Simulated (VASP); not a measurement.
# Co (P6/mmm) in VASP: further runs, part 2 of 2

VASP 6.6.1. The steps go on from the part before.

## 3. Single point, r2SCAN

Input file POSCAR:

```
Co
1.0
    3.8589857588      0.0000000000      0.0000000000
   -1.9294928794      3.3419796999      0.0000000000
    0.0000000000      0.0000000000      2.3661206660
Co
3
Direct
    0.0000000000      0.0000000000      0.0000000000
    0.3333333333      0.6666666667      0.5000000000
    0.6666666667      0.3333333333      0.5000000000
```

Input file INCAR.step1:

```
SYSTEM = Co
PREC = Accurate
ENCUT = 520
ISMEAR = -1
SIGMA = 0.1
LREAL = .FALSE.
LASPH = .TRUE.
NELM = 80
NBANDS = 20
GGA = PE
ALGO = Normal
EDIFF = 1E-4
LWAVE = .TRUE.
LCHARG = .FALSE.
```

Input file INCAR.step2:

```
SYSTEM = Co
PREC = Accurate
ENCUT = 520
EDIFF = 1E-7
ISMEAR = -1
SIGMA = 0.1
LREAL = .FALSE.
LASPH = .TRUE.
NELM = 80
ALGO = Normal
ISIF = 2
LWAVE = .FALSE.
LCHARG = .FALSE.
METAGGA = R2SCAN
LMIXTAU = .TRUE.
NBANDS = 20
ISTART = 1
```

Input file KPOINTS:

```
regular mesh
0
G
  12 12 17
  0 0 0
```

Potentials or basis: VASP PAW PBE potentials, release 64 (Co).

Command:

```
$ cat potpaw_PBE.64/Co/POTCAR > POTCAR
$ cp INCAR.step1 INCAR
$ mpirun -np 1 vasp_std > vasp.out
$ cp INCAR.step2 INCAR
$ mpirun -np 1 vasp_std > vasp.out
```

OUTCAR:

```text
SYSTEM = Co
   PREC = Accurate
   ENCUT = 520
   EDIFF = 1E-7
   ISMEAR = -1
   LREAL = .FALSE.
   LASPH = .TRUE.
   NELM = 80
   ISIF = 2
   METAGGA = R2SCAN
   ISTART = 1

 ion  position               nearest neighbor table
   1  0.000  0.000  0.000-   2 2.52   3 2.52   2 2.52   3 2.52   2 2.52   2 2.52   3 2.52   3 2.52
                             3 2.52   3 2.52   2 2.52   2 2.52
   2  0.333  0.667  0.500-   3 2.23   3 2.23   3 2.23   1 2.52   1 2.52   1 2.52   1 2.52   1 2.52
                             1 2.52
   3  0.667  0.333  0.500-   2 2.23   2 2.23   2 2.23   1 2.52   1 2.52   1 2.52   1 2.52   1 2.52
                             1 2.52

  LATTYP: Found a hexagonal cell.
 ALAT       =     3.8589857588
 C/A-ratio  =     0.6131457367

  Lattice vectors:

 A1 = (   3.8589857588,   0.0000000000,   0.0000000000)
 A2 = (  -1.9294928794,   3.3419796999,   0.0000000000)
 A3 = (   0.0000000000,   0.0000000000,   2.3661206660)

Analysis of symmetry for initial positions (statically):
=====================================================================
 Subroutine PRICEL returns:
 Original cell was already a primitive cell.

 Routine SETGRP: Setting up the symmetry group for a
 hexagonal supercell.

 Subroutine GETGRP returns: Found 24 space group operations
 (whereof 24 operations were pure point group operations)
 out of a pool of 24 trial point group operations.

The static configuration has the point symmetry D_6h.

Analysis of symmetry for dynamics (positions and initial velocities):
=====================================================================
 Subroutine PRICEL returns:
 Original cell was already a primitive cell.

 Routine SETGRP: Setting up the symmetry group for a
 hexagonal supercell.

 Subroutine GETGRP returns: Found 24 space group operations
 (whereof 24 operations were pure point group operations)
 out of a pool of 24 trial point group operations.

The dynamic configuration has the point symmetry D_6h.

 Subroutine INISYM returns: Found 24 space group operations
 (whereof 24 operations are pure point group operations),
 and found     1 'primitive' translations

----------------------------------------------------------------------------------------

                                     Primitive cell

  volume of cell :      30.5150

  direct lattice vectors                    reciprocal lattice vectors
     3.858985759  0.000000000  0.000000000     0.259135447  0.149611920  0.000000000
    -1.929492879  3.341979700  0.000000000     0.000000000  0.299223840  0.000000000
     0.000000000  0.000000000  2.366120666     0.000000000  0.000000000  0.422632715

  length of vectors
     3.858985759  3.858985759  2.366120666     0.299223840  0.299223840  0.422632715

  position of ions in fractional coordinates (direct lattice)
     0.000000000  0.000000000  0.000000000
     0.333333333  0.666666667  0.500000000
     0.666666667  0.333333333  0.500000000

  ion indices of the primitive-cell ions
   primitive index   ion index
                 1           1
                 2           2
                 3           3

----------------------------------------------------------------------------------------

 KPOINTS: regular mesh

Automatic generation of k-mesh.
 Grid dimensions read from file:
 generate k-points for:   12   12   17

 Generating k-lattice:

  Cartesian coordinates                     Fractional coordinates (reciprocal lattice)
     0.021594621  0.012467660  0.000000000     0.083333333  0.000000000  0.000000000
     0.000000000  0.024935320  0.000000000     0.000000000  0.083333333  0.000000000
     0.000000000  0.000000000  0.024860748     0.000000000  0.000000000  0.058823529

  Length of vectors
     0.024935320  0.024935320  0.024860748

  Shift w.r.t. Gamma in fractional coordinates (k-lattice)
     0.000000000  0.000000000  0.000000000

 Subroutine IBZKPT returns following result:
 ===========================================

 Found    171 irreducible k-points:

 Following reciprocal coordinates:
            Coordinates               Weight
  0.000000  0.000000  0.000000      1.000000
  0.083333  0.000000  0.000000      6.000000
  0.166667  0.000000  0.000000      6.000000
  0.250000  0.000000  0.000000      6.000000
  0.333333 -0.000000  0.000000      6.000000
  0.416667 -0.000000  0.000000      6.000000
[... 16 lines left out ...]
  0.250000  0.000000  0.058824     12.000000
  0.333333 -0.000000  0.058824     12.000000
 [... further k-points ...]
   k-points           NKPTS =    171   k-points in BZ     NKDIM =    171   number of bands    NBANDS=     20
   number of dos      NEDOS =    301   number of ions     NIONS =      3
   total plane-waves  NPLWV =  16200
   dimension x,y,z NGX =    30 NGY =   30 NGZ =   18
   dimension x,y,z NGXF=    60 NGYF=   60 NGZF=   36
   ions per type =               3
   NGX,Y,Z   is equivalent  to a cutoff of  12.92, 12.92, 12.65 a.u.
   NGXF,Y,Z  is equivalent  to a cutoff of  25.85, 25.85, 25.29 a.u.
 SYSTEM =  Co
   PREC   = accura    normal or accurate (medium, high low for compatibility)
   ISTART =      1    job   : 0-new  1-cont  2-samecut
   ICHARG =      0    charge: 1-file 2-atom 10-const
   ISPIN  =      1    spin polarized calculation?
   LNONCOLLINEAR =      F non collinear calculations
   LSORBIT =      F    spin-orbit coupling
   LASPH  =      T    aspherical Exc in radial PAW
   ENCUT  =  520.0 eV  38.22 Ry    6.18 a.u.   7.18  7.18  4.40*2*pi/ulx,y,z
   NELM   =     80;   NELMIN=  2; NELMDL=  0     # of ELM steps
   EDIFF  = 0.1E-06   stopping-criterion for ELM
   LREAL  =      F    real-space projection
   EDIFFG = 0.1E-05   stopping-criterion for IOM
   NSW    =      0    number of steps for IOM
   IBRION =     -1    ionic relax: 0-MD 1-quasi-New 2-CG
   NFREE  =      0    steps in history (QN), initial steepest desc. (CG)
   ISIF   =      2    stress and relaxation
   ISYM   =      2    0-nonsym 1-usesym 2-fastsym
   POTIM  = 0.5000    time-step for ionic-motion
   TEBEG  =    0.0;   TEEND  =   0.0 temperature during run
   PSTRESS=    0.0 pullay stress
   NELECT =      27.0000    total number of electrons
   NUPDOWN=      -1.0000    fix difference up-down
   EMIN   =  10.00;   EMAX   =-10.00  energy-range for DOS
   EFERMI =   0.00;   METHOD = LEGACY
   ISMEAR =    -1;   SIGMA  =   0.10  broadening in eV -4-tet -1-fermi 0-gaus
   EFERMI_NEDOS =   21; number of points for ismear=-14 and -15
   IALGO  =     38    algorithm
   IMIX   =      4    mixing-type and parameters
     AMIX     =   0.40;   BMIX     =  1.00
     AMIX_MAG =   1.60;   BMIX_MAG =  1.00
  volume/ion in A,a.u.               =      10.17        68.64
  Fermi-wavevector in a.u.,A,eV,Ry     =   1.571658  2.970004 33.607884  2.470110
  Thomas-Fermi vector in A             =   2.673209
   LORBIT       =      0    0 simple, 1 ext, 2 COOP (PROOUT), +10 PAW based schemes
   METAGGA = R2SCAN    functional components
   LHFCALC =     F    Hartree Fock is set to
   AEXX    =    0.0000 exact exchange contribution
   IVDW    =     0    specifies the selected vdW correction
   LEPSILON=     F    determine dielectric tensor
   LRPA    =     F    only Hartree local field effects (RPA)
 non-spin polarized calculation
  energy-cutoff  :      520.00
  volume of cell :       30.52
 maximum number of plane-waves:       843
 NGX is ok and might be reduce to    30

 number of electron      26.9999973 magnetization

 Free energy of the ion-electron system (eV)
  ---------------------------------------------------
  ext. energy  EPLUGINS =         0.00000000
  ---------------------------------------------------
  free energy    TOTEN  =       -37.80125865 eV

  energy without entropy =      -37.52221844  energy(sigma->0) =      -37.66173855

 E-fermi :  10.9594     XC(G=0): -15.0339

 val. band max:       10.9581275971   @ k =   0.3333   0.3333   0.1176
 cond. band min:      10.9611939886   @ k =   0.3333  -0.0000   0.3529
 fundamental gap:      0.0030663915
 Fermi energy:        10.9593504672

 k-point     1 :       0.0000    0.0000    0.0000
  band No.  band energies     occupation
      1       1.3146      2.00000
      2       6.4480      2.00000
      3       7.8030      2.00000
      4       7.8030      2.00000
      5       7.8351      2.00000
      6       7.8351      2.00000
[... 12 lines left out ...]
     19      18.4399      0.00000
     20      18.4399      0.00000
[... 507 lines left out ...]
 k-point    24 :       0.3333   -0.0000    0.0588
  band No.  band energies     occupation
      1       3.0377      2.00000
      2       6.0347      2.00000
      3       6.4599      2.00000
      4       7.4188      2.00000
      5       7.5607      2.00000
      6       8.3106      2.00000
[... 12 lines left out ...]
     19      19.3210      0.00000
     20      24.8979      0.00000

 [... further k-points ...]
[... 5 lines left out ...]
  --------------------------------------------------------------------------------------
  -------------------------------------------------------------------------------------
  Total        0.0498253      0.0498253      0.0796293      0.0000000      0.0000000      0.0000000
  in kB        2.6160533      2.6160533      4.1808965      0.0000000      0.0000000      0.0000000
  external PRESSURE =       3.1376677 kB  Pullay stress =       0.0000000 kB

 VOLUME and BASIS-vectors are now :
 -----------------------------------------------------------------------------
  energy-cutoff  :      520.00
  volume of cell :       30.52
      direct lattice vectors                 reciprocal lattice vectors
     3.858985759  0.000000000  0.000000000     0.259135447  0.149611920  0.000000000
    -1.929492879  3.341979700  0.000000000     0.000000000  0.299223840  0.000000000
     0.000000000  0.000000000  2.366120666     0.000000000  0.000000000  0.422632715

 POSITION                                       TOTAL-FORCE (eV/Angst)
 -----------------------------------------------------------------------------------
      0.00000      0.00000      0.00000         0.000000     -0.000000      0.000000
     -0.00000      2.22799      1.18306         0.000000     -0.000000     -0.000000
      1.92949      1.11399      1.18306        -0.000000      0.000000      0.000000
 -----------------------------------------------------------------------------------
    total drift:                               -0.000000      0.000000      0.000000

  FREE ENERGIE OF THE ION-ELECTRON SYSTEM (eV)
  ---------------------------------------------------
  free  energy   TOTEN  =       -37.8012586479 eV

  energy  without entropy=      -37.5222184446  energy(sigma->0) =      -37.66173855
```

Wall time 3.9 min (1 thread of AMD EPYC 9R45 (Zen 5), shared host); peak memory 0.18 GiB.

What came out:

```
Free energy            : -37.8013 eV
Pressure               : 0.3 GPa
Band gap on the k mesh : zero (an odd number of electrons rules out a gap without spin polarisation)
```

Levels at points of the mesh, in eV from the Fermi level:
```tsv
k point	band 12	band 13	band 14	band 15	band 16	band 17
(0.00, 0.00, 0.00)	-1.05	-1.00	-1.00	0.47	0.47	7.44
(0.50, 0.00, 0.00)	-0.18	0.05	0.08	0.09	0.25	0.25
```

Caveat: the PAW data sets were made with another functional, which shifts forces and pressure a little; the run has no spin polarisation.

## 4. Relaxation of cell and atoms, r2SCAN

This run uses another cell than the first one, of 11.07 Å³/atom.

Input file POSCAR:

```
Co
1.0
    3.9701439143      0.0000000000      0.0000000000
   -1.9850719572      3.4382454865      0.0000000000
    0.0000000000      0.0000000000      2.4336982195
Co
3
Direct
    0.0000000000      0.0000000000      0.0000000000
    0.3333333333      0.6666666667      0.5000000000
    0.6666666667      0.3333333333      0.5000000000
```

Input file INCAR.step1:

```
SYSTEM = Co
PREC = Accurate
ENCUT = 600
ISMEAR = -1
SIGMA = 0.1
LREAL = .FALSE.
LASPH = .TRUE.
NELM = 60
GGA = PE
ALGO = Normal
EDIFF = 1E-4
LWAVE = .TRUE.
LCHARG = .FALSE.
```

Input file INCAR.step2:

```
SYSTEM = Co
PREC = Accurate
ENCUT = 600
EDIFF = 1E-6
ISMEAR = -1
SIGMA = 0.1
LREAL = .FALSE.
LASPH = .TRUE.
NELM = 60
ALGO = Normal
ISIF = 3
LWAVE = .FALSE.
LCHARG = .FALSE.
METAGGA = R2SCAN
LMIXTAU = .TRUE.
IBRION = 2
NSW = 80
EDIFFG = -0.01
ISTART = 1
```

Input file KPOINTS:

```
regular mesh
0
G
  9 9 13
  0 0 0
```

Command:

```
$ cat potpaw_PBE.64/Co/POTCAR > POTCAR
$ cp INCAR.step1 INCAR
$ mpirun -np 1 vasp_std > vasp.out
$ cp INCAR.step2 INCAR
$ mpirun -np 1 vasp_std > vasp.out
```

Run time: 7.2 min. Hardware: 1 thread of AMD EPYC 9R45 (Zen 5), shared host; peak memory 0.17 GiB.

It converged, with:

| Quantity | Value |
| --- | --- |
| Free energy | -37.8055 eV |
| Relaxed volume | 10.18 Å³/atom |
| Relaxed cell | a = 3.861 Å, b = 3.861 Å, c = 2.366 Å, α = 90.00°, β = 90.00°, γ = 120.00° |
| Space group after relaxing (to 0.1 Å) | P6/mmm (No. 191) |
| Energy gained by relaxing | 55.9 meV/atom |
| Ionic steps | 5 |
| Pressure after relaxing | 0.0 GPa |
| Band gap on the k mesh | zero (an odd number of electrons rules out a gap without spin polarisation) |

The path:
```csv
step,energy change (eV),largest force (eV/Å),pressure (GPa),volume (Å³)
1,0.0000,0.0000,-18.34,33.22
2,0.1416,0.0000,35.97,27.49
3,-0.1675,0.0000,-0.56,30.60
4,-0.1676,0.0000,0.05,30.54
5,-0.1678,0.0000,-0.03,30.54
```

Final structure:
```
Co
1.0
     3.86082    0.00000    0.00000
    -1.93041    3.34357    0.00000
     0.00000    0.00000    2.36553
Co
3
Direct
  0.00000 0.00000 0.00000
  0.33333 0.66667 0.50000
  0.66667 0.33333 0.50000
```

Levels at points of the mesh, in eV from the Fermi level:
```
           k point  band 11  band 12  band 13  band 14  band 15  band 16  band 17
(0.00, 0.00, 0.00)    -1.05    -1.05    -1.00    -1.00     0.47     0.47     7.43
```

Caveat: the highest band is partly filled, so the run has too few bands; the PAW data sets were made with another functional, which shifts forces and pressure a little; the run has no spin polarisation.

## 5. Summary

| task | potentials or basis | cell | k mesh | cutoff (eV) | gap on the mesh (eV) | pressure (GPa) |
| --- | --- | --- | --- | --- | --- | --- |
| single point | VASP PAW PBE potentials, release 64 (Co_sv) | a = 3.859, b = 3.859, c = 2.366 Å, angles 90.0, 90.0, 120.0°, 3 atoms | 9 × 9 × 13 | 760 | none | -0.7 |
| single point | VASP PAW PBE potentials, release 64 (Co) | a = 3.859, b = 3.859, c = 2.366 Å, angles 90.0, 90.0, 120.0°, 3 atoms | 12 × 12 × 17 | 520 | none | 0.3 |
| relaxation of cell and atoms | VASP PAW PBE potentials, release 64 (Co) | relaxed from a = 3.970, b = 3.970, c = 2.434 Å, angles 90.0, 90.0, 120.0°, 3 atoms | 9 × 9 × 13 | 600 | none | 0.0 |

Alike in all rows: level r2SCAN; no spin polarisation; smearing fermi-dirac 0.1 eV.

Caveats: the PAW data sets were made with another functional, which shifts forces and pressure a little; the run has no spin polarisation; the highest band is partly filled, so the run has too few bands (at least some runs).

Absolute energies hang on the potentials; compare differences alone.
